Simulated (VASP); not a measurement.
# W3O in VASP: notebook

Runs on W3O. Level: LDA. Tasks: single point.

Everything below comes from runs of VASP 6.6.1. Logs are shortened: lines on timing, memory, paths and dates and some standing lists are left out, and cuts for length are marked.

### 1 The cell of the first run

The cell holds a slab with vacuum, 4 atoms: a = 2.809 Å, b = 2.809 Å, c = 20.857 Å, α = 90.00°, β = 90.00°, γ = 90.00°.

### 2 Single point, LDA, collinear spin, ferromagnetic start

Contents of INCAR:

```
ALGO = Normal
DIPOL = 0.5 0.5 0.356
EDIFF = 1E-6
ENCUT = 520
GGA = CA
GGA_COMPAT = F
IDIPOL = 3
ISIF = 2
ISMEAR = 0
ISPIN = 2
LASPH = T
LCHARG = T
LDIPOL = T
LELF = T
LMAXMIX = 4
LORBIT = 11
LREAL = F
LVACPOTAV = T
LVHAR = T
LWAVE = F
MAGMOM = 0 0 0 2
NBANDS = 36
NELM = 200
NELMDL = -8
PREC = Accurate
SIGMA = 0.1
```

Contents of KPOINTS:

```
k-points
0
Gamma
  9 9 1
```

Contents of POSCAR:

```
W3O
1.0
    2.8093052380      0.0000000000      0.0000000000
    0.0000000000      2.8093052380      0.0000000000
    0.0000000000      0.0000000000     20.8572597453
W O
3 1
Direct
    0.5000000000      0.5000000000      0.1917797471
    0.0000000000      0.0000000000      0.2842447870
    0.5000000000      0.5000000000      0.3767158218
    1.0000000000      1.0000000000      0.5699339170
```

Potentials or basis: VASP PAW LDA potentials, release 64 (W_sv, O).

Started as:

```
> cat potpaw_LDA.64/W_sv/POTCAR potpaw_LDA.64/O/POTCAR > POTCAR
> mpirun -np 1 vasp_std > vasp.out
```

OUTCAR:

```text
EDIFF = 1E-6
   ENCUT = 520
   GGA = CA
   ISIF = 2
   ISMEAR = 0
   ISPIN = 2
   LASPH = T
   LORBIT = 11
   LREAL = F
   NELM = 200
   NELMDL = -8
   PREC = Accurate

 ion  position               nearest neighbor table
   1  0.500  0.500  0.192-   2 2.77   2 2.77   2 2.77   2 2.77
   2  0.000  0.000  0.284-   1 2.77   1 2.77   1 2.77   1 2.77   3 2.77   3 2.77   3 2.77   3 2.77

   3  0.500  0.500  0.377-   2 2.77   2 2.77   2 2.77   2 2.77
   4  0.000  0.000  0.570-

  LATTYP: Found a simple tetragonal cell.
 ALAT       =     2.8093052380
 C/A-ratio  =     7.4243480072

  Lattice vectors:

 A1 = (   2.8093052380,   0.0000000000,   0.0000000000)
 A2 = (   0.0000000000,   2.8093052380,   0.0000000000)
 A3 = (   0.0000000000,   0.0000000000,  20.8572597453)

Analysis of symmetry for initial positions (statically):
=====================================================================
 Subroutine PRICEL returns:
 Original cell was already a primitive cell.

 Routine SETGRP: Setting up the symmetry group for a
 simple tetragonal supercell.

 Subroutine GETGRP returns: Found  8 space group operations
 (whereof  8 operations were pure point group operations)
 out of a pool of 16 trial point group operations.

The static configuration has the point symmetry C_4v.

Analysis of symmetry for dynamics (positions and initial velocities):
=====================================================================
 Subroutine PRICEL returns:
 Original cell was already a primitive cell.

 Routine SETGRP: Setting up the symmetry group for a
 simple tetragonal supercell.

 Subroutine GETGRP returns: Found  8 space group operations
 (whereof  8 operations were pure point group operations)
 out of a pool of 16 trial point group operations.

The dynamic configuration has the point symmetry C_4v.

Analysis of structural, dynamic, and magnetic symmetry:
=====================================================================
 Subroutine PRICEL returns:
 Original cell was already a primitive cell.

 Routine SETGRP: Setting up the symmetry group for a
 simple tetragonal supercell.

 Subroutine GETGRP returns: Found  8 space group operations
 (whereof  8 operations were pure point group operations)
 out of a pool of 16 trial point group operations.

The overall configuration has the point symmetry C_4v.

 Subroutine INISYM returns: Found  8 space group operations
 (whereof  8 operations are pure point group operations),
 and found     1 'primitive' translations

----------------------------------------------------------------------------------------

                                     Primitive cell

  volume of cell :     164.6096

  direct lattice vectors                    reciprocal lattice vectors
     2.809305238  0.000000000  0.000000000     0.355959896  0.000000000  0.000000000
     0.000000000  2.809305238  0.000000000     0.000000000  0.355959896  0.000000000
     0.000000000  0.000000000 20.857259745     0.000000000  0.000000000  0.047944937

  length of vectors
     2.809305238  2.809305238 20.857259745     0.355959896  0.355959896  0.047944937

  position of ions in fractional coordinates (direct lattice)
     0.500000000  0.500000000  0.191779747
     0.000000000  0.000000000  0.284244787
     0.500000000  0.500000000  0.376715822
     0.000000000  0.000000000  0.569933917

  ion indices of the primitive-cell ions
   primitive index   ion index
                 1           1
                 2           2
                 3           3
                 4           4

----------------------------------------------------------------------------------------

 KPOINTS: k-points

Automatic generation of k-mesh.
 Grid dimensions read from file:
 generate k-points for:    9    9    1

 Generating k-lattice:
[... 23 lines left out ...]
  0.444444  0.000000  0.000000      4.000000
  0.111111  0.111111  0.000000      4.000000
  0.222222  0.111111  0.000000      8.000000
  0.333333  0.111111  0.000000      8.000000
  0.444444  0.111111  0.000000      8.000000
  0.222222  0.222222  0.000000      4.000000
  0.333333  0.222222  0.000000      8.000000
  0.444444  0.222222  0.000000      8.000000
  0.333333  0.333333  0.000000      4.000000
  0.444444  0.333333  0.000000      8.000000
  0.444444  0.444444  0.000000      4.000000
   k-points           NKPTS =     15   k-points in BZ     NKDIM =     15   number of bands    NBANDS=     36
   number of dos      NEDOS =    301   number of ions     NIONS =      4
   total plane-waves  NPLWV =  92160
   dimension x,y,z NGX =    24 NGY =   24 NGZ =  160
   dimension x,y,z NGXF=    48 NGYF=   48 NGZF=  320
   ions per type =               3   1
   NGX,Y,Z   is equivalent  to a cutoff of  14.20, 14.20, 12.75 a.u.
   NGXF,Y,Z  is equivalent  to a cutoff of  28.40, 28.40, 25.51 a.u.
 SYSTEM =  unknown system
   PREC   = accura    normal or accurate (medium, high low for compatibility)
   ISTART =      0    job   : 0-new  1-cont  2-samecut
   ICHARG =      2    charge: 1-file 2-atom 10-const
   ISPIN  =      2    spin polarized calculation?
   LNONCOLLINEAR =      F non collinear calculations
   LSORBIT =      F    spin-orbit coupling
   LASPH  =      T    aspherical Exc in radial PAW
   ENCUT  =  520.0 eV  38.22 Ry    6.18 a.u.   5.22  5.22 38.78*2*pi/ulx,y,z
   NELM   =    200;   NELMIN=  2; NELMDL= -8     # of ELM steps
   EDIFF  = 0.1E-05   stopping-criterion for ELM
   LREAL  =      F    real-space projection
   EDIFFG = 0.1E-04   stopping-criterion for IOM
   NSW    =      0    number of steps for IOM
   IBRION =     -1    ionic relax: 0-MD 1-quasi-New 2-CG
   NFREE  =      0    steps in history (QN), initial steepest desc. (CG)
   ISIF   =      2    stress and relaxation
   ISYM   =      2    0-nonsym 1-usesym 2-fastsym
   POTIM  = 0.5000    time-step for ionic-motion
   TEBEG  =    0.0;   TEEND  =   0.0 temperature during run
   PSTRESS=    0.0 pullay stress
   NELECT =      48.0000    total number of electrons
   NUPDOWN=      -1.0000    fix difference up-down
   EMIN   =  10.00;   EMAX   =-10.00  energy-range for DOS
   EFERMI =   0.00;   METHOD = LEGACY
   ISMEAR =     0;   SIGMA  =   0.10  broadening in eV -4-tet -1-fermi 0-gaus
   EFERMI_NEDOS =   21; number of points for ismear=-14 and -15
   IALGO  =     38    algorithm
   IMIX   =      4    mixing-type and parameters
     AMIX     =   0.40;   BMIX     =  1.00
     AMIX_MAG =   1.60;   BMIX_MAG =  1.00
  volume/ion in A,a.u.               =      41.15       277.71
  Fermi-wavevector in a.u.,A,eV,Ry     =   1.085601  2.051488 16.034866  1.178529
  Thomas-Fermi vector in A             =   2.221718
   LORBIT       =     11    0 simple, 1 ext, 2 COOP (PROOUT), +10 PAW based schemes
   GGA     = CA    functional components
   LHFCALC =     F    Hartree Fock is set to
   AEXX    =    0.0000 exact exchange contribution
   IVDW    =     0    specifies the selected vdW correction
   LEPSILON=     F    determine dielectric tensor
   LRPA    =     F    only Hartree local field effects (RPA)
 spin polarized calculation
 Gauss-broadening in eV      SIGMA  =   0.10
  energy-cutoff  :      520.00
  volume of cell :      164.61
 maximum number of plane-waves:      4485
 NGX is ok and might be reduce to    24

 dipolmoment           0.000000      0.000000     -0.318615 electrons x Angstroem

 number of electron      48.0000007 magnetization       0.1373178

 number of electron      48.0000008 magnetization      -0.0985007

 dipolmoment           0.000000      0.000000      0.188534 electrons x Angstroem

 Free energy of the ion-electron system (eV)
  ---------------------------------------------------
  ext. energy  EPLUGINS =         0.00000000
  ---------------------------------------------------
  free energy    TOTEN  =       -38.81354113 eV

  energy without entropy =      -38.75179080  energy(sigma->0) =      -38.78266596

 E-fermi :  -1.3421     XC(G=0):  -6.0930

 val. band max:       -1.3464514077   @ k =   0.2222   0.0000   0.0000
 cond. band min:      -1.3321662332   @ k =   0.4444   0.1111   0.0000
 fundamental gap:      0.0142851745
 Fermi energy:        -1.3421260671

 spin component 1

 k-point     1 :       0.0000    0.0000    0.0000
  band No.  band energies     occupation
      1     -74.6620      1.00000
      2     -74.6188      1.00000
      3     -74.3535      1.00000
      4     -39.5956      1.00000
      5     -39.2408      1.00000
      6     -38.8265      1.00000
[... 574 lines left out ...]
     35       8.0530      0.00000
     36       8.9931      0.00000
 Fermi energy:        -1.3421260671

 spin component 2

 k-point     1 :       0.0000    0.0000    0.0000
  band No.  band energies     occupation
      1     -74.6453      1.00000
      2     -74.6149      1.00000
      3     -74.3518      1.00000
      4     -39.5850      1.00000
      5     -39.2257      1.00000
      6     -38.8163      1.00000
[... 574 lines left out ...]
     35       8.0643      0.00000
     36       9.0054      0.00000

------------------------ aborting loop because EDIFF is reached ----------------------------------------

  FORCE on cell =-STRESS in cart. coord.  units (eV):
  Direction    XX          YY          ZZ          XY          YZ          ZX
  --------------------------------------------------------------------------------------
  -------------------------------------------------------------------------------------
  Total       -7.9904814     -7.9904814     -1.0475496      0.0000000      0.0000000      0.0000000
  in kB      -77.7729230    -77.7729230    -10.1960053      0.0000000      0.0000000      0.0000000
  external PRESSURE =     -55.2472838 kB  Pullay stress =       0.0000000 kB

 VOLUME and BASIS-vectors are now :
 -----------------------------------------------------------------------------
  energy-cutoff  :      520.00
  volume of cell :      164.61
      direct lattice vectors                 reciprocal lattice vectors
     2.809305238  0.000000000  0.000000000     0.355959896  0.000000000  0.000000000
     0.000000000  2.809305238  0.000000000     0.000000000  0.355959896  0.000000000
     0.000000000  0.000000000 20.857259745     0.000000000  0.000000000  0.047944937

 POSITION                                       TOTAL-FORCE (eV/Angst)
 -----------------------------------------------------------------------------------
      1.40465      1.40465      4.00000         0.000000     -0.000000     -0.189874
      0.00000      0.00000      5.92857         0.000000     -0.000000      0.245595
      1.40465      1.40465      7.85726         0.000000      0.000000      0.265208
      0.00000      0.00000     11.88726         0.000000     -0.000000     -0.320928
 -----------------------------------------------------------------------------------
    total drift:                                0.000000      0.000000      0.000449

  FREE ENERGIE OF THE ION-ELECTRON SYSTEM (eV)
  ---------------------------------------------------
  free  energy   TOTEN  =       -38.8135411263 eV

  energy  without entropy=      -38.7517907971  energy(sigma->0) =      -38.78266596

 vacuum level on the upper side and lower side of the slab         7.985         3.662

 total charge

# of ion       s       p       d       tot
------------------------------------------
    1        2.418   6.177   3.418  12.013
    2        2.423   6.345   3.444  12.212
    3        2.414   6.168   3.424  12.006
    4        1.618   2.889   0.000   4.506
--------------------------------------------------
tot          8.872  21.579  10.287  40.738

 magnetization (x)

# of ion       s       p       d       tot
------------------------------------------
    1        0.001   0.001   0.004   0.006
    2        0.000   0.001   0.002   0.003
    3        0.002   0.002   0.043   0.047
    4       -0.003  -0.157   0.000  -0.159
--------------------------------------------------
tot         -0.000  -0.153   0.049  -0.104
```

It took 16 min on 1 thread of Oxide Virtual Turin-like, shared host; peak memory 0.31 GiB.

What came out:

- Free energy: -38.8135 eV
- Largest force: 0.321 eV/Å
- Net moment: -0.10 μB per cell
- Site moments: W +0.01, +0.00, +0.05; O -0.16 μB
- Valence electrons inside the program's atomic spheres: W 12.01, 12.21 (each value once); O 4.51

Forces on the atoms (eV/Å):
```
W    0.000  0.000 -0.190
W    0.000  0.000  0.246
W    0.000  0.000  0.265
O    0.000  0.000 -0.321
```

Caveat: spin-orbit coupling is left out, which moves the levels of the heavy elements.

### 3 Single point, LDA, collinear spin, ferromagnetic start

Contents of INCAR:

```
SYSTEM = W3O
PREC     = Accurate       ! precision mode
ENCUT    = 520            ! plane-wave cutoff, eV
EDIFF    = 1E-6           ! SCF threshold, eV
ISMEAR   = 0              ! smearing method
SIGMA    = 0.1            ! smearing width, eV
LREAL    = .False.        ! projectors in reciprocal space
LASPH    = .True.         ! aspherical terms in the spheres
NELM     = 200            ! most SCF steps
ALGO     = Normal         ! electronic algorithm
ISIF     = 2              ! what is computed and relaxed
LWAVE    = .False.        ! write WAVECAR
LCHARG   = .False.        ! write CHGCAR
ISPIN    = 2              ! spin polarisation
MAGMOM   = 0 0 0 2        ! initial moments
LORBIT   = 11             ! projections on sites
LMAXMIX  = 4              ! l up to which the mixer works
LDIPOL   = .True.       
IDIPOL   = 3            
DIPOL    = 0.5 0.5 0.315
NBANDS   = 36             ! bands
GGA_COMPAT= .False.      
NELMDL   = -8
```

Contents of KPOINTS:

```
regular mesh
0
Gamma
  9 9 1
  0 0 0
```

Edit POSCAR of step 2 so:

```diff
@@ -11,2 +11,2 @@
     0.5000000000      0.5000000000      0.3767158218
-    1.0000000000      1.0000000000      0.5699339170
+    1.0000000000      1.0000000000      0.4088389294
```

Potentials or basis: VASP PAW LDA potentials, release 64 (W_sv, O).

Started as:

```
> cat potpaw_LDA.64/W_sv/POTCAR potpaw_LDA.64/O/POTCAR > POTCAR
> mpirun -np 1 vasp_std > vasp.out
```

OUTCAR:

```text
SYSTEM = W3O
   PREC = Accurate
   ENCUT = 520
   EDIFF = 1E-6
   ISMEAR = 0
   LREAL = .False.
   LASPH = .True.
   NELM = 200
   ISIF = 2
   ISPIN = 2
   LORBIT = 11
   NELMDL = -8

 ion  position               nearest neighbor table
   1  0.500  0.500  0.192-   2 2.77   2 2.77   2 2.77   2 2.77
   2  0.000  0.000  0.284-   4 2.60   1 2.77   1 2.77   1 2.77   1 2.77   3 2.77   3 2.77   3 2.77
                             3 2.77
   3  0.500  0.500  0.377-   4 2.10   4 2.10   4 2.10   4 2.10   2 2.77   2 2.77   2 2.77   2 2.77

   4  0.000  0.000  0.409-   3 2.10   3 2.10   3 2.10   3 2.10   2 2.60

  LATTYP: Found a simple tetragonal cell.
 ALAT       =     2.8093052380
 C/A-ratio  =     7.4243480072

  Lattice vectors:

[... 1394 lines left out ...]
     0.000000000  0.000000000 20.857259745     0.000000000  0.000000000  0.047944937

 POSITION                                       TOTAL-FORCE (eV/Angst)
 -----------------------------------------------------------------------------------
      1.40465      1.40465      4.00000        -0.000000     -0.000000     -0.304455
      0.00000      0.00000      5.92857        -0.000000     -0.000000     -1.101095
      1.40465      1.40465      7.85726         0.000000      0.000000      0.184131
      0.00000      0.00000      8.52726        -0.000000     -0.000000      1.221419
 -----------------------------------------------------------------------------------
    total drift:                                0.000000      0.000000     -0.000121

  FREE ENERGIE OF THE ION-ELECTRON SYSTEM (eV)
  ---------------------------------------------------
  free  energy   TOTEN  =       -46.5153409024 eV

  energy  without entropy=      -46.4851514350  energy(sigma->0) =      -46.50024617

 vacuum level on the upper side and lower side of the slab         4.709         5.510

 total charge

# of ion       s       p       d       tot
------------------------------------------
    1        2.425   6.178   3.406  12.008
    2        2.411   6.339   3.486  12.237
    3        2.351   6.317   3.539  12.207
    4        1.556   3.451   0.000   5.008
--------------------------------------------------
tot          8.743  22.285  10.431  41.460

 magnetization (x)

# of ion       s       p       d       tot
------------------------------------------
    1       -0.000  -0.000  -0.000  -0.000
    2        0.000  -0.000  -0.000  -0.000
    3        0.000   0.000   0.000   0.000
    4        0.000  -0.000   0.000  -0.000
--------------------------------------------------
tot         -0.000  -0.000  -0.000  -0.000
```

It took 12 min on 1 thread of Oxide Virtual Turin-like, shared host; peak memory 0.3 GiB.

Results:

* Free energy: -46.5153 eV
* Largest force: 1.221 eV/Å
* Band gap on the k mesh: zero (filled and empty bands overlap)
* Net moment: 0.00 μB per cell
* Valence electrons inside the program's atomic spheres: W 12.01, 12.24, 12.21; O 5.01

Forces on the atoms (eV/Å):
```
W    0.000  0.000 -0.304
W    0.000  0.000 -1.101
W    0.000  0.000  0.184
O    0.000  0.000  1.221
```

Caveat: spin-orbit coupling is left out, which moves the levels of the heavy elements.

### 4 Single point, LDA, collinear spin, ferromagnetic start

Contents of INCAR:

```
SYSTEM = W3O
PREC = Accurate
ENCUT = 520
EDIFF = 1E-6
ISMEAR = 0
SIGMA = 0.1
LREAL = .FALSE.
LASPH = .TRUE.
NELM = 200
ALGO = Normal
ISIF = 2
LWAVE = .FALSE.
LCHARG = .FALSE.
ISPIN = 2
MAGMOM = 0 0 0 2
LORBIT = 11
LMAXMIX = 4
LDIPOL = .TRUE.
IDIPOL = 3
DIPOL = 0.5 0.5 0.336
NBANDS = 36
GGA_COMPAT = .FALSE.
NELMDL = -8
```

Contents of KPOINTS:

```
Automatic mesh
0
G
  9 9 1
  0 0 0
```

Edit POSCAR of step 3 so:

```diff
@@ -11,2 +11,2 @@
     0.5000000000      0.5000000000      0.3767158218
-    1.0000000000      1.0000000000      0.4088389294
+    0.5000000000      0.5000000000      0.4932220182
```

Started as:

```
> cat potpaw_LDA.64/W_sv/POTCAR potpaw_LDA.64/O/POTCAR > POTCAR
> mpirun -np 1 vasp_std > vasp.out
```

It took 7.7 min on 1 thread of Oxide Virtual Turin-like, shared host; peak memory 0.3 GiB.

The run converged. Its results:

| Quantity | Value |
| --- | --- |
| Free energy | -42.0524 eV |
| Largest force | 4.730 eV/Å |
| Net moment | 0.35 μB per cell |
| Site moments | W -0.11, -0.13, -0.35; O +0.93 μB |
| Valence electrons inside the program's atomic spheres | W 12.02, 12.23, 11.94; O 4.58 |

Forces on the atoms (eV/Å):
```
W    0.000  0.000  0.095
W    0.000  0.000 -0.284
W    0.000  0.000  4.730
O    0.000  0.000 -4.540
```

Levels at points of the mesh, in eV from the Fermi level:
Spin up:
```
           k point  band 20  band 21  band 22  band 23  band 24  band 25  band 26  band 27  band 28  band 29
(0.00, 0.00, 0.00)    -1.19    -0.92    -0.92    -0.71     0.01     0.01     1.75     2.01     2.01     2.09
```
Spin down:
```tsv
k point	band 20	band 21	band 22	band 23	band 24	band 25	band 26	band 27	band 28	band 29
(0.00, 0.00, 0.00)	-1.29	-0.75	-0.21	-0.21	1.08	1.08	1.76	1.96	1.96	1.99
```

Caveat: spin-orbit coupling is left out, which moves the levels of the heavy elements.

[end of part 1 of 2]

The gap in the log of VASP goes by the Fermi energy; the results here count the filled bands.